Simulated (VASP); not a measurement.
Crystal: Al2Pt.

```
Al Pt
1.0
     0.00000    2.95500    2.95500
     2.95500    0.00000    2.95500
     2.95500    2.95500    0.00000
Al Pt
2 1
Direct
  0.25000 0.25000 0.25000
  0.75000 0.75000 0.75000
  0.00000 0.00000 0.00000
```

Base run:

```yaml
Program: VASP 6.6.1
Functional: PBEsol
Potentials_or_basis: VASP PAW PBE potentials, release 64 (Al, Pt)
Cutoff: 500 eV
k_mesh: 8 × 8 × 8
Occupations: fermi-dirac, width 0.1 eV
Spin: no spin polarisation
```

Its results: band gap on the k mesh zero (bands 8 and 9 overlap by 5.40 eV); pressure -0.9 GPa.

Problem. The run is repeated on the same cell with these changes: functional from PBEsol to RPBE. What comes out?

Solution. Band gap on the k mesh zero (bands 8 and 9 overlap by 5.42 eV); pressure 4.5 GPa.

RPBE binds less tightly than PBEsol, so the same cell stands under more pressure.

Caveats: the PAW data sets were made with another functional, which shifts forces and pressure a little; spin-orbit coupling is left out, which moves the levels of the heavy elements; the cell stands under pressure (at least some runs).

Wall-clock times with 3 atoms in the input: RPBE single point, 20 s; PBEsol single point, 48 s. They ran on one MPI rank of Intel Xeon (Emerald Rapids). Launch command: `mpirun -np 1 vasp_std > vasp.out`. Each time covers all that its run computed. The hosts were shared, so the times are rough.
